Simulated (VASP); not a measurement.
Crystal: NdZrS2.

```xyz
4
Lattice="1.9526 1.1273 6.2093 -1.9526 1.1273 6.2093 0.0000 -2.2546 6.2093" Properties=species:S:1:pos:R:3 pbc="T T T"
Nd    0.0000    0.0000    9.3139
Zr    0.0000    0.0000    0.0000
S     0.0000    0.0000   13.8167
S     0.0000    0.0000    4.8112
```

The cell was built from a structure type or drawn by symmetry, and may not be a known phase.

- Program: VASP 6.6.1
- Task: relaxation of cell and atoms
- Functional: PBE
- Potentials or basis: VASP PAW PBE potentials, release 64 (Nd_3, Zr_sv, S), 4f in core
- Cutoff: 500 eV
- k mesh: 6 × 6 × 6
- Occupations: gaussian, width 0.1 eV
- Spin: no spin polarisation

At the start: pressure 0.4 GPa; volume 20.50 Å³/atom.

How do energy, volume and symmetry change on relaxing?

Over 10 steps the energy falls by 4.3 meV/atom and the volume is 20.56 Å³/atom (+0.3 %); space group R-3m (No. 166, to 0.1 Å) before and after.

Step by step:
```
step  energy change (eV)  largest force (eV/Å)  pressure (GPa)  volume (Å³)
   1              0.0000                0.0933            0.44        82.01
   2             -0.0051                0.0559           -0.44        82.68
   3             -0.0058                0.0335           -1.00        83.12
   4             -0.0086                0.0143           -0.91        83.03
   5             -0.0148                0.0415           -0.58        82.76
   6             -0.0126                0.1587            0.21        82.18
   7             -0.0164                0.0859           -0.30        82.55
   8             -0.0170                0.0630           -0.05        82.34
   9             -0.0171                0.0477            0.13        82.20
  10             -0.0173                0.0255            0.05        82.26
```

Final structure:
```
CELL_PARAMETERS angstrom
1.92253 1.10997 6.42434
-1.92253 1.10997 6.42434
0.00000 -2.21995 6.42434
ATOMIC_POSITIONS crystal
Nd 0.50000 0.50000 0.50000
Zr 0.00000 0.00000 0.00000
S 0.74088 0.74088 0.74088
S 0.25912 0.25912 0.25912
```

Caveat: the run has no spin polarisation.

Run time: the PBE cell relaxation behind this (4 atoms in its input) took 8.2 min on one MPI rank of Intel Xeon Platinum 8488C (Sapphire Rapids). Launch command: `mpirun -np 1 vasp_std > vasp.out`. The host was shared, so the time is rough.
